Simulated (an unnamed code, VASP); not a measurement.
**GaN: VASP beside the unnamed code**

```
Ga N
1.0
     0.00000    2.06479    2.68423
     2.06479    0.00000    2.68423
     2.06479    2.06479    0.00000
Ga N
1 1
Cartesian
  0.0000 0.0000 0.0000
  3.0972 3.0972 4.0263
```

Alike in both runs: task single point; functional r2SCAN; k mesh 12 × 12 × 12; occupations gaussian, width 0.05 eV; no spin polarisation.

|  | VASP | unnamed code |
| --- | --- | --- |
| version | VASP 6.6.1 | unnamed code |
| potentials or method | VASP PAW PBE potentials, release 64 (Ga_d, N) | scalar-relativistic, plane waves, PAW |
| plane-wave cutoff (eV) | 520 | 500 |
| valence electrons in the cell | 18 | 18 |

```tsv
	VASP	unnamed code	unnamed code less VASP
gap on the k mesh at the Fermi level (eV)	0.91	0.91	+0.004
least direct gap on the mesh (eV)	0.92	0.93	+0.004
pressure (GPa)	-3.6	-4.6	-0.94
traceless stress, the component that is largest in VASP (GPa)	-39.34	-39.76	-0.424
```

VASP's potentials were made for PBE, not for r2SCAN. The functional is the same, so the differences come from potentials, cutoffs and numerics.

How long it took:

|  | VASP | unnamed code |
| --- | --- | --- |
| wall time | not given | 7.2 s |
| run on | 1 core | 1 thread |
| processor | AMD EPYC 7R32 (Zen 2) | Intel Xeon Platinum 8488C (Sapphire Rapids) |
| launch command | `mpirun -np 1 vasp_std > vasp.out` | `dft run input.yaml --threads 1 --pin off --max-ram 2560MiB --backend cpu --events-out ev --progress --plain --runs-dir out` |

Each time is that of a single run on a host shared with other jobs, which can slow it. A run may also have computed things that aren't shown. The unnamed code was a development build. These times show the scale of the cost.
